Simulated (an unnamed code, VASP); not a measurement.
## Two plane-wave programs on ZnS

```
Zn S
1.0
     3.73818    0.00000    0.00000
    -1.86909    3.23736    0.00000
     0.00000    0.00000    6.14268
Zn S
2 2
Direct
  0.33333 0.66667 0.00559
  0.66667 0.33333 0.50559
  0.33333 0.66667 0.37941
  0.66667 0.33333 0.87941
```

Alike in both runs: functional LDA; k mesh 12 × 12 × 4; occupations fermi-dirac, width 0.02 eV; no spin polarisation.

The unnamed code relaxed the structure, and its values are those at the end. VASP's run is a single point on that final structure, the one shown.

|  | VASP | unnamed code |
| --- | --- | --- |
| version | VASP 6.6.1 | unnamed code |
| potentials or method | VASP PAW LDA potentials, release 64 (Zn, S), cutoff 520 eV | PAW plane waves |
| valence electrons in the cell | 36 | 36 |

|  | VASP | unnamed code | unnamed code less VASP |
| --- | --- | --- | --- |
| gap on the k mesh at the Fermi level (eV) | 2.23 | 2.19 | -0.040 |
| pressure (GPa) | 0.2 | 0.0 | -0.24 |

LDA's correlation is that of Perdew and Zunger in VASP and of Perdew and Wang (1992) in the unnamed code.

Cost of the runs:

- unnamed code: 28 s of wall time on 2 threads of an Intel Xeon 6975P-C (Granite Rapids), started by `dft run input.yaml --threads 2 --pin off --max-ram 5120MiB --backend cpu --events-out ev --progress --plain --runs-dir out`.

Each run was timed once on a shared host, so it is rough. The unnamed code's time covers its whole relaxation, of 6 steps. The unnamed code was a development build.
